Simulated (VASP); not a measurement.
# Ge in VASP: further runs

Ge is run at these levels: r2SCAN, PBEsol; tasks: single point.

All numbers are computed with VASP 6.6.1; they aren't measurements. Logs are shortened: lines on timing, memory, paths and dates and some standing lists are left out, and cuts for length are marked.

## (1) The cell of the first run

The cell holds layers of an interface, 6 atoms: a = 4.013 Å, b = 4.013 Å, c = 9.817 Å, α = 90.00°, β = 90.00°, γ = 120.00°.

## (2) Single point, r2SCAN

POSCAR

```
Ge
1.0
    2.8377960000     -2.8377960000      0.0000000000
    0.0000000000      2.8377960000     -2.8377960000
    5.6678020000      5.6678020000      5.6678020000
Ge
6
Direct
    0.0000000000      0.0000000000      0.9998400000
    0.0000000000      0.0000000000      0.2501600000
    0.3333330000      0.6666670000      0.3331730000
    0.3333330000      0.6666670000      0.5834930000
    0.6666670000      0.3333330000      0.6665070000
    0.6666670000      0.3333330000      0.9168270000
```

INCAR.step1

```
PREC = Accurate ; ENCUT = 450
ISMEAR = -1 ; SIGMA = 0.05
LREAL = F ; LASPH = T
NELM = 120 ; NBANDS = 51
GGA = PE ; ALGO = Normal
EDIFF = 1E-5 ; LWAVE = T
LCHARG = F ; GGA_COMPAT = F
```

INCAR.step2

```
PREC = Accurate ; ENCUT = 450
EDIFF = 1E-6 ; ISMEAR = -1
SIGMA = 0.05 ; LREAL = F
LASPH = T ; NELM = 120
ALGO = Normal ; ISIF = 2
LWAVE = F ; LCHARG = F
METAGGA = R2SCAN ; LMIXTAU = T
NBANDS = 51 ; ISTART = 1
GGA_COMPAT = F
```

KPOINTS

```
regular mesh
0
Gamma
  4 4 2
```

Potentials or basis: VASP PAW PBE potentials, release 64 (Ge_d).

On the command line:

```sh
> cat potpaw_PBE.64/Ge_d/POTCAR > POTCAR
> cp INCAR.step1 INCAR
> mpirun -np 1 vasp_std > vasp.out
> cp INCAR.step2 INCAR
> mpirun -np 1 vasp_std > vasp.out
```

OUTCAR:

```text
PREC = Accurate
   ENCUT = 450
   EDIFF = 1E-6
   ISMEAR = -1
   LREAL = F
   LASPH = T
   NELM = 120
   ISIF = 2
   METAGGA = R2SCAN
   ISTART = 1

 ion  position               nearest neighbor table
   1  0.000  0.000  1.000-   6 2.46   6 2.46   6 2.46   2 2.46
   2  0.000  0.000  0.250-   3 2.46   3 2.46   3 2.46   1 2.46
   3  0.333  0.667  0.333-   2 2.46   2 2.46   2 2.46   4 2.46
   4  0.333  0.667  0.583-   5 2.46   5 2.46   5 2.46   3 2.46
   5  0.667  0.333  0.667-   4 2.46   4 2.46   4 2.46   6 2.46
   6  0.667  0.333  0.917-   1 2.46   1 2.46   1 2.46   5 2.46

  LATTYP: Found a hexagonal cell.
 ALAT       =     4.0132495904
 C/A-ratio  =     2.4461277102

  Lattice vectors:

 A1 = (   2.8377960000,  -2.8377960000,   0.0000000000)
 A2 = (   0.0000000000,   2.8377960000,  -2.8377960000)
 A3 = (   5.6678020000,   5.6678020000,   5.6678020000)

Analysis of symmetry for initial positions (statically):
=====================================================================
 Subroutine PRICEL returns following result:

  LATTYP: Found a trigonal (rhomboedric) cell.
 ALAT       =     4.0095741805
 COS(alpha) =     0.4990831724

  Lattice vectors:

 A1 = (   2.8351964981,  -0.0025966641,   2.8351964981)
 A2 = (   2.8351964981,   2.8351993359,  -0.0025995019)
 A3 = (  -0.0025909963,   2.8351993281,   2.8352050037)

   3 primitive cells build up your supercell.

 Routine SETGRP: Setting up the symmetry group for a
 hexagonal supercell.

 Subroutine GETGRP returns: Found 12 space group operations
 (whereof  6 operations were pure point group operations)
 out of a pool of 24 trial point group operations.

The static configuration has the point symmetry C_3v.
 The point group associated with its full space group is D_3d.

Analysis of symmetry for dynamics (positions and initial velocities):
=====================================================================
 Subroutine PRICEL returns following result:

  LATTYP: Found a trigonal (rhomboedric) cell.
 ALAT       =     4.0095741805
 COS(alpha) =     0.4990831724

  Lattice vectors:

 A1 = (   2.8351964981,  -0.0025966641,   2.8351964981)
 A2 = (   2.8351964981,   2.8351993359,  -0.0025995019)
 A3 = (  -0.0025909963,   2.8351993281,   2.8352050037)

   3 primitive cells build up your supercell.

 Routine SETGRP: Setting up the symmetry group for a
 hexagonal supercell.

 Subroutine GETGRP returns: Found 12 space group operations
 (whereof  6 operations were pure point group operations)
 out of a pool of 24 trial point group operations.

The dynamic configuration has the point symmetry C_3v.
 The point group associated with its full space group is D_3d.

 Subroutine INISYM returns: Found 12 space group operations
 (whereof  6 operations are pure point group operations),
 and found     3 'primitive' translations

----------------------------------------------------------------------------------------

                                     Primitive cell

  volume of cell :      45.6433

  direct lattice vectors                    reciprocal lattice vectors
     2.835196498 -0.002596664  2.835196498     0.176274500 -0.176112704  0.176273443
     2.835196498  2.835199336 -0.002599502     0.176273795  0.176273795 -0.176112352
    -0.002590996  2.835199328  2.835205004    -0.176112352  0.176273795  0.176273795

  length of vectors
     4.009574180  4.009576189  4.009582192     0.305222396  0.305221989  0.305221989

  position of ions in fractional coordinates (direct lattice)
     0.999840000  0.999840000  0.999840000
     0.250160000  0.250160000  0.250160000

  ion indices of the primitive-cell ions
   primitive index   ion index
                 1           1
                 2           2

----------------------------------------------------------------------------------------

 KPOINTS: regular mesh

Automatic generation of k-mesh.
 Grid dimensions read from file:
 generate k-points for:    4    4    2

 Generating k-lattice:

  Cartesian coordinates                     Fractional coordinates (reciprocal lattice)
     0.058731025 -0.029365512 -0.029365512     0.250000000  0.000000000  0.000000000
     0.029365512  0.029365512 -0.058731025     0.000000000  0.250000000  0.000000000
     0.029405873  0.029405873  0.029405873     0.000000000  0.000000000  0.500000000

  Length of vectors
     0.071930521  0.071930521  0.050932466

  Shift w.r.t. Gamma in fractional coordinates (k-lattice)
     0.000000000  0.000000000  0.000000000

 Subroutine IBZKPT returns following result:
 ===========================================

 Found      8 irreducible k-points:

 Following reciprocal coordinates:
            Coordinates               Weight
  0.000000  0.000000  0.000000      1.000000
  0.250000  0.000000  0.000000      6.000000
  0.500000  0.000000  0.000000      3.000000
  0.250000  0.250000  0.000000      6.000000
  0.000000  0.000000  0.500000      1.000000
  0.250000  0.000000  0.500000      6.000000
  0.500000  0.000000  0.500000      3.000000
  0.250000  0.250000  0.500000      6.000000
   k-points           NKPTS =      8   k-points in BZ     NKDIM =      8   number of bands    NBANDS=     51
   number of dos      NEDOS =    301   number of ions     NIONS =      6
   total plane-waves  NPLWV =  54880
   dimension x,y,z NGX =    28 NGY =   28 NGZ =   70
   dimension x,y,z NGXF=    56 NGYF=   56 NGZF=  140
   ions per type =               6
   NGX,Y,Z   is equivalent  to a cutoff of  11.60, 11.60, 11.85 a.u.
   NGXF,Y,Z  is equivalent  to a cutoff of  23.20, 23.20, 23.71 a.u.
 SYSTEM =  unknown system
   PREC   = accura    normal or accurate (medium, high low for compatibility)
   ISTART =      1    job   : 0-new  1-cont  2-samecut
   ICHARG =      0    charge: 1-file 2-atom 10-const
   ISPIN  =      1    spin polarized calculation?
   LNONCOLLINEAR =      F non collinear calculations
   LSORBIT =      F    spin-orbit coupling
   LASPH  =      T    aspherical Exc in radial PAW
   ENCUT  =  450.0 eV  33.07 Ry    5.75 a.u.   6.94  6.94 16.98*2*pi/ulx,y,z
   NELM   =    120;   NELMIN=  2; NELMDL=  0     # of ELM steps
   EDIFF  = 0.1E-05   stopping-criterion for ELM
   LREAL  =      F    real-space projection
   EDIFFG = 0.1E-04   stopping-criterion for IOM
   NSW    =      0    number of steps for IOM
   IBRION =     -1    ionic relax: 0-MD 1-quasi-New 2-CG
   NFREE  =      0    steps in history (QN), initial steepest desc. (CG)
   ISIF   =      2    stress and relaxation
   ISYM   =      2    0-nonsym 1-usesym 2-fastsym
   POTIM  = 0.5000    time-step for ionic-motion
   TEBEG  =    0.0;   TEEND  =   0.0 temperature during run
   PSTRESS=    0.0 pullay stress
   NELECT =      84.0000    total number of electrons
   NUPDOWN=      -1.0000    fix difference up-down
   EMIN   =  10.00;   EMAX   =-10.00  energy-range for DOS
   EFERMI =   0.00;   METHOD = LEGACY
   ISMEAR =    -1;   SIGMA  =   0.05  broadening in eV -4-tet -1-fermi 0-gaus
   EFERMI_NEDOS =   21; number of points for ismear=-14 and -15
   IALGO  =     38    algorithm
   IMIX   =      4    mixing-type and parameters
     AMIX     =   0.40;   BMIX     =  1.00
     AMIX_MAG =   1.60;   BMIX_MAG =  1.00
  volume/ion in A,a.u.               =      22.82       154.01
  Fermi-wavevector in a.u.,A,eV,Ry     =   1.391026  2.628658 26.326629  1.934953
  Thomas-Fermi vector in A             =   2.514904
   LORBIT       =      0    0 simple, 1 ext, 2 COOP (PROOUT), +10 PAW based schemes
   METAGGA = R2SCAN    functional components
   LHFCALC =     F    Hartree Fock is set to
   AEXX    =    0.0000 exact exchange contribution
   IVDW    =     0    specifies the selected vdW correction
   LEPSILON=     F    determine dielectric tensor
   LRPA    =     F    only Hartree local field effects (RPA)
 non-spin polarized calculation
  energy-cutoff  :      450.00
  volume of cell :      136.93
 maximum number of plane-waves:      2980
 NGX is ok and might be reduce to    28
   NGX = 13   NGY = 13   NGZ = 33

 number of electron      84.0000018 magnetization

 Free energy of the ion-electron system (eV)
  ---------------------------------------------------
  ext. energy  EPLUGINS =         0.00000000
  ---------------------------------------------------
  free energy    TOTEN  =       -82.85955115 eV

  energy without entropy =      -82.85709395  energy(sigma->0) =      -82.85832255

 E-fermi :   4.9180     XC(G=0): -10.7660

 val. band max:        4.7619817135   @ k =   0.0000   0.0000   0.0000
 cond. band min:       5.0677302984   @ k =   0.0000   0.0000   0.0000
 fundamental gap:      0.3057485849
 Fermi energy:         4.9180284914

 k-point     1 :       0.0000    0.0000    0.0000
  band No.  band energies     occupation
      1     -20.7608      2.00000
      2     -20.7608      2.00000
      3     -20.7607      2.00000
      4     -20.7607      2.00000
      5     -20.7477      2.00000
      6     -20.7368      2.00000
[... 43 lines left out ...]
     50       8.7426      0.00000
     51       8.7427      0.00000

 k-point     2 :       0.2500    0.0000    0.0000
  band No.  band energies     occupation
      1     -20.7845      2.00000
      2     -20.7803      2.00000
      3     -20.7712      2.00000
      4     -20.7681      2.00000
      5     -20.7650      2.00000
      6     -20.7506      2.00000
[... 43 lines left out ...]
     50      10.1484      0.00000
     51      10.2126      0.00000

 k-point     3 :       0.5000    0.0000    0.0000
  band No.  band energies     occupation
      1     -20.7875      2.00000
      2     -20.7874      2.00000
      3     -20.7787      2.00000
      4     -20.7714      2.00000
      5     -20.7649      2.00000
      6     -20.7647      2.00000
[... 43 lines left out ...]
     50      10.0140      0.00000
     51      11.5814      0.00000
[... 163 lines left out ...]
 k-point     7 :       0.5000    0.0000    0.5000
  band No.  band energies     occupation
      1     -20.7895      2.00000
      2     -20.7894      2.00000
      3     -20.7717      2.00000
      4     -20.7700      2.00000
      5     -20.7698      2.00000
      6     -20.7607      2.00000
[... 43 lines left out ...]
     50      12.2072      0.00000
     51      12.2075      0.00000

 k-point     8 :       0.2500    0.2500    0.5000
  band No.  band energies     occupation
      1     -20.7934      2.00000
      2     -20.7849      2.00000
      3     -20.7807      2.00000
      4     -20.7806      2.00000
      5     -20.7760      2.00000
      6     -20.7758      2.00000
[... 43 lines left out ...]
     50       9.7985      0.00000
     51       9.9422      0.00000

------------------------ aborting loop because EDIFF is reached ----------------------------------------

  FORCE on cell =-STRESS in cart. coord.  units (eV):
  Direction    XX          YY          ZZ          XY          YZ          ZX
  --------------------------------------------------------------------------------------
  -------------------------------------------------------------------------------------
  Total       -0.1336038     -0.1336038     -0.1336038     -0.4109917     -0.4109917     -0.4109917
  in kB       -1.5632602     -1.5632602     -1.5632602     -4.8088956     -4.8088956     -4.8088956
  external PRESSURE =      -1.5632602 kB  Pullay stress =       0.0000000 kB

 VOLUME and BASIS-vectors are now :
 -----------------------------------------------------------------------------
  energy-cutoff  :      450.00
  volume of cell :      136.93
      direct lattice vectors                 reciprocal lattice vectors
     2.837796000 -2.837796000  0.000000000     0.234924098 -0.117462049 -0.117462049
     0.000000000  2.837796000 -2.837796000     0.117462049  0.117462049 -0.234924098
     5.667802000  5.667802000  5.667802000     0.058811746  0.058811746  0.058811746

 POSITION                                       TOTAL-FORCE (eV/Angst)
 -----------------------------------------------------------------------------------
      5.66690      5.66690      5.66690         0.001369      0.001369      0.001369
      1.41786      1.41786      1.41786        -0.001369     -0.001369     -0.001369
      2.83429      2.83429     -0.00351         0.001369      0.001369      0.001369
      4.25305      4.25306      1.41526        -0.001369     -0.001369     -0.001369
      5.66949      2.83170      2.83170         0.001369      0.001369      0.001369
      7.08826      4.25046      4.25046        -0.001369     -0.001369     -0.001369
 -----------------------------------------------------------------------------------
    total drift:                               -0.000000     -0.000000     -0.000000

  FREE ENERGIE OF THE ION-ELECTRON SYSTEM (eV)
  ---------------------------------------------------
  free  energy   TOTEN  =       -82.8595511523 eV

  energy  without entropy=      -82.8570939480  energy(sigma->0) =      -82.85832255
```

Run time: 2 min. Hardware: 1 thread of Intel Xeon Platinum 8488C (Sapphire Rapids), shared host; peak memory 0.23 GiB.

What came out:

```yaml
Free_energy: -82.8596 eV
Pressure: -0.2 GPa
Band_gap_on_the_k_mesh: 0.31 eV
```

Forces on the atoms (eV/Å):
```
Ge   0.001  0.001  0.001
Ge  -0.001 -0.001 -0.001
Ge   0.001  0.001  0.001
Ge  -0.001 -0.001 -0.001
Ge   0.001  0.001  0.001
Ge  -0.001 -0.001 -0.001
```

Caveat: the k points lie up to 0.45 Å⁻¹ apart; the PAW data sets were made with another functional, which shifts forces and pressure a little.

## (3) Single point, PBEsol

INCAR

```
SYSTEM = Ge
PREC = Accurate
ENCUT = 410
EDIFF = 1E-6
ISMEAR = -1
SIGMA = 0.05
LREAL = .FALSE.
LASPH = .TRUE.
NELM = 120
ALGO = Normal
ISIF = 2
LWAVE = .FALSE.
LCHARG = .FALSE.
GGA = PS
NBANDS = 51
GGA_COMPAT = .FALSE.
```

KPOINTS

```
regular mesh
0
G
  6 6 3
  0 0 0
```

POSCAR

```
Ge
1.0
    2.8377960000     -2.8377960000      0.0000000000
    0.0000000000      2.8377960000     -2.8377960000
    5.6678017089      5.6678017089      5.6678017089
Ge
6
Direct
    0.0000000000      0.0000000000      0.9998401000
    0.0000000000      0.0000000000      0.2501599000
    0.3333333000      0.6666667000      0.3331734000
    0.3333333000      0.6666667000      0.5834933000
    0.6666667000      0.3333333000      0.6665067000
    0.6666667000      0.3333333000      0.9168266000
```

Potentials or basis: VASP PAW PBE potentials, release 64 (Ge_d).

On the command line:

```sh
> cat potpaw_PBE.64/Ge_d/POTCAR > POTCAR
> mpirun -np 1 vasp_std > vasp.out
```

Run time: 73 s. Hardware: 1 thread of Intel Xeon Platinum 8488C (Sapphire Rapids), shared host; peak memory 0.23 GiB.

It converged, with:

* Free energy: -29.5542 eV
* Pressure: -0.2 GPa
* Largest force: 0.005 eV/Å

Forces in eV/Å, atoms in the order of the input:
```
Ge  -0.003 -0.003 -0.003
Ge   0.003  0.003  0.003
Ge  -0.003 -0.003 -0.003
Ge   0.003  0.003  0.003
Ge  -0.003 -0.003 -0.003
Ge   0.003  0.003  0.003
```

Stress tensor (GPa, compression positive):
```
-0.24 -0.10 -0.10
-0.10 -0.24 -0.10
-0.10 -0.10 -0.24
```

Levels at points of the mesh, in eV from the Fermi level:
| k point | band 38 | band 39 | band 40 | band 41 | band 42 | band 43 | band 44 | band 45 | band 46 | band 47 |
| --- | --- | --- | --- | --- | --- | --- | --- | --- | --- | --- |
| (0.00, 0.00, 0.00) | -1.19 | -1.19 | -0.10 | -0.03 | -0.03 | 0.00 | 0.29 | 0.29 | 2.51 | 2.51 |
| (0.50, 0.00, 0.00) | -3.14 | -3.09 | -3.07 | -1.98 | -1.98 | 0.65 | 0.67 | 1.53 | 1.53 | 3.71 |

Caveat: the PAW data sets were made with another functional, which shifts forces and pressure a little.
